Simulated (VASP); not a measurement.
Write the native input for VASP 6.6.1 that does the following.

- Task: single point
- Functional: PBE
- Potentials or basis: VASP PAW PBE potentials, release 64 (B, P)
- Cutoff: 420 eV
- k mesh: 12 × 12 × 1
- Occupations: gaussian, width 0.02 eV
- Spin: no spin polarisation
- Dipole correction: yes
- Further INCAR settings: ALGO = Normal; EDIFF = 1e-06; NBANDS = 11; NELMDL = -8

The structure of BP lies in POSCAR:

```
BP
1.0
    3.4070000000      0.0000000000      0.0000000000
   -1.7035000000      2.9505485507      0.0000000000
    0.0000000000      0.0000000000     28.0000000000
B P
1 1
Direct
    0.3333333333      0.6666666667      0.5127500000
    0.6666666667      0.3333333333      0.4872500000
```

The input as run:

INCAR

```
SYSTEM = BP
ALGO = Normal
DIPOL = 0.5 0.5 0.500
EDIFF = 1E-6
ENCUT = 420
GGA = PE
GGA_COMPAT = .False.
IDIPOL = 3
ISIF = 2
ISMEAR = 0
LASPH = .True.
LCHARG = .False.
LDIPOL = .True.
LREAL = .False.
LWAVE = .False.
NBANDS = 11
NELM = 120
NELMDL = -8
PREC = Accurate
SIGMA = 0.02
```

KPOINTS

```
k-points
0
Gamma
  12 12 1
  0 0 0
```

Potentials or basis: VASP PAW PBE potentials, release 64 (B, P).

The run is started by

```sh
$ cat potpaw_PBE.64/B/POTCAR potpaw_PBE.64/P/POTCAR > POTCAR
$ mpirun -np 1 vasp_std > vasp.out
```

Results of the run:

* Largest force: 3.481 eV/Å
* Band gap on the k mesh: 1.01 eV (least direct gap 1.30 eV)

Run time: 68 s on 1 thread of Intel Xeon 8481C, with other jobs on the host, peak memory 0.33 GiB.
